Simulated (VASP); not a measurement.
# Ba (Pm-3m) in VASP: a series of runs, part 2 of 2

VASP 6.6.1.

**3. Single point, r2SCAN**

This run uses another cell than the first one, of 58.93 Å³/atom.

Input file POSCAR:

```
Ba
1.0
    3.8914237983      0.0000000000      0.0000000000
    0.0000000000      3.8914237983      0.0000000000
    0.0000000000      0.0000000000      3.8914237983
Ba
1
Direct
    0.0000000000      0.0000000000      0.0000000000
```

Input file INCAR.step1:

```
SYSTEM = Ba
PREC     = Accurate       ! precision mode
ENCUT    = 550            ! plane-wave cutoff, eV
ISMEAR   = -1             ! smearing method
SIGMA    = 0.1            ! smearing width, eV
LREAL    = .FALSE.        ! projectors in reciprocal space
LASPH    = .TRUE.         ! aspherical terms in the spheres
NELM     = 120            ! most SCF steps
NBANDS   = 11             ! bands
GGA      = PE             ! functional
ALGO     = Normal         ! electronic algorithm
EDIFF    = 1E-5           ! SCF threshold, eV
LWAVE    = .TRUE.         ! write WAVECAR
LCHARG   = .FALSE.        ! write CHGCAR
GGA_COMPAT= .FALSE.
```

Input file INCAR.step2:

```
SYSTEM = Ba
PREC     = Accurate       ! precision mode
ENCUT    = 550            ! plane-wave cutoff, eV
EDIFF    = 1E-6           ! SCF threshold, eV
ISMEAR   = -1             ! smearing method
SIGMA    = 0.1            ! smearing width, eV
LREAL    = .FALSE.        ! projectors in reciprocal space
LASPH    = .TRUE.         ! aspherical terms in the spheres
NELM     = 120            ! most SCF steps
ALGO     = Normal         ! electronic algorithm
ISIF     = 2              ! what is computed and relaxed
LWAVE    = .FALSE.        ! write WAVECAR
LCHARG   = .FALSE.        ! write CHGCAR
METAGGA  = R2SCAN         ! meta-GGA
LMIXTAU  = .TRUE.       
NBANDS   = 11             ! bands
ISTART   = 1            
GGA_COMPAT= .FALSE.
```

Input file KPOINTS:

```
Automatic mesh
0
G
  7 7 7
  0 0 0
```

Potentials or basis: VASP PAW PBE potentials, release 64 (Ba_sv).

Command:

```bash
> cat potpaw_PBE.64/Ba_sv/POTCAR > POTCAR
> cp INCAR.step1 INCAR
> mpirun -np 1 vasp_std > vasp.out
> cp INCAR.step2 INCAR
> mpirun -np 1 vasp_std > vasp.out
```

OUTCAR:

```text
SYSTEM = Ba
   PREC = Accurate
   ENCUT = 550
   EDIFF = 1E-6
   ISMEAR = -1
   LREAL = .FALSE.
   LASPH = .TRUE.
   NELM = 120
   ISIF = 2
   METAGGA = R2SCAN
   ISTART = 1

 ion  position               nearest neighbor table
   1  0.000  0.000  0.000-

  LATTYP: Found a simple cubic cell.
 ALAT       =     3.8914237983

  Lattice vectors:

 A1 = (   3.8914237983,   0.0000000000,   0.0000000000)
 A2 = (   0.0000000000,   3.8914237983,   0.0000000000)
 A3 = (   0.0000000000,   0.0000000000,   3.8914237983)

Analysis of symmetry for initial positions (statically):
=====================================================================
 Subroutine PRICEL returns:
 Original cell was already a primitive cell.

 Routine SETGRP: Setting up the symmetry group for a
 simple cubic supercell.

 Subroutine GETGRP returns: Found 48 space group operations
 (whereof 48 operations were pure point group operations)
 out of a pool of 48 trial point group operations.

The static configuration has the point symmetry O_h .

Analysis of symmetry for dynamics (positions and initial velocities):
=====================================================================
[... 160 lines left out ...]
      1     -28.3073      2.00000
      2     -12.6891      2.00000
      3     -12.6891      2.00000
      4     -12.6891      2.00000
      5      -0.7910      2.00000
      6       2.0700      0.29624
      7       2.0700      0.29624
      8       7.2346      0.00000
      9       7.2346      0.00000
     10       7.2346      0.00000
     11      10.2482      0.00000
[... 253 lines left out ...]
 k-point    20 :       0.4286    0.4286    0.4286
  band No.  band energies     occupation
      1     -28.1054      2.00000
      2     -13.2424      2.00000
      3     -13.2359      2.00000
      4     -13.2359      2.00000
      5       1.7370      1.65869
      6       1.9893      0.56079
      7       1.9893      0.56079
      8       6.4952      0.00000
      9       7.6949      0.00000
     10       7.6949      0.00000
     11       8.6655      0.00000

------------------------ aborting loop because EDIFF is reached ----------------------------------------

  FORCE on cell =-STRESS in cart. coord.  units (eV):
  Direction    XX          YY          ZZ          XY          YZ          ZX
  --------------------------------------------------------------------------------------
  -------------------------------------------------------------------------------------
  Total        0.1215868      0.1215868      0.1215868      0.0000000     -0.0000000      0.0000000
  in kB        3.3057603      3.3057603      3.3057603      0.0000000     -0.0000000      0.0000000
  external PRESSURE =       3.3057603 kB  Pullay stress =       0.0000000 kB

 VOLUME and BASIS-vectors are now :
 -----------------------------------------------------------------------------
  energy-cutoff  :      550.00
  volume of cell :       58.93
      direct lattice vectors                 reciprocal lattice vectors
     3.891423798  0.000000000  0.000000000     0.256975352  0.000000000  0.000000000
     0.000000000  3.891423798  0.000000000     0.000000000  0.256975352  0.000000000
     0.000000000  0.000000000  3.891423798     0.000000000  0.000000000  0.256975352

 POSITION                                       TOTAL-FORCE (eV/Angst)
 -----------------------------------------------------------------------------------
      0.00000      0.00000      0.00000         0.000000      0.000000      0.000000
 -----------------------------------------------------------------------------------
    total drift:                                0.000000      0.000000     -0.000000

  FREE ENERGIE OF THE ION-ELECTRON SYSTEM (eV)
  ---------------------------------------------------
  free  energy   TOTEN  =       -26.1938533253 eV

  energy  without entropy=      -26.1721440575  energy(sigma->0) =      -26.18299869
```

OSZICAR.step1:

```text
N       E                     dE             d eps       ncg     rms          rms(c)
DAV:   1     0.542369552422E+02    0.54237E+02   -0.43160E+03   440   0.773E+02
DAV:   2     0.101003694123E+01   -0.53227E+02   -0.51564E+02   553   0.137E+02
DAV:   3    -0.155586795954E+01   -0.25659E+01   -0.25505E+01   568   0.302E+01
DAV:   4    -0.161169542758E+01   -0.55827E-01   -0.55767E-01   542   0.433E+00
DAV:   5    -0.161354910221E+01   -0.18537E-02   -0.18535E-02   579   0.655E-01    0.200E+00
DAV:   6    -0.161087133275E+01    0.26778E-02   -0.78926E-03   542   0.730E-01    0.117E+00
DAV:   7    -0.161047355077E+01    0.39778E-03   -0.16181E-02   530   0.114E+00    0.690E-02
DAV:   8    -0.161080621483E+01   -0.33266E-03   -0.53709E-04   521   0.195E-01    0.233E-02
DAV:   9    -0.161080860341E+01   -0.23886E-05   -0.10921E-05   531   0.242E-02
   1 F= -.16108086E+01 E0= -.15946137E+01  d E =-.323897E-01
```

It took 42 s on 1 thread of Intel Xeon 8481C, shared host; peak memory 0.17 GiB.

What came out:

```yaml
Free_energy: -26.1939 eV
Pressure: 0.3 GPa
```

Caveat: the PAW data sets were made with another functional, which shifts forces and pressure a little.
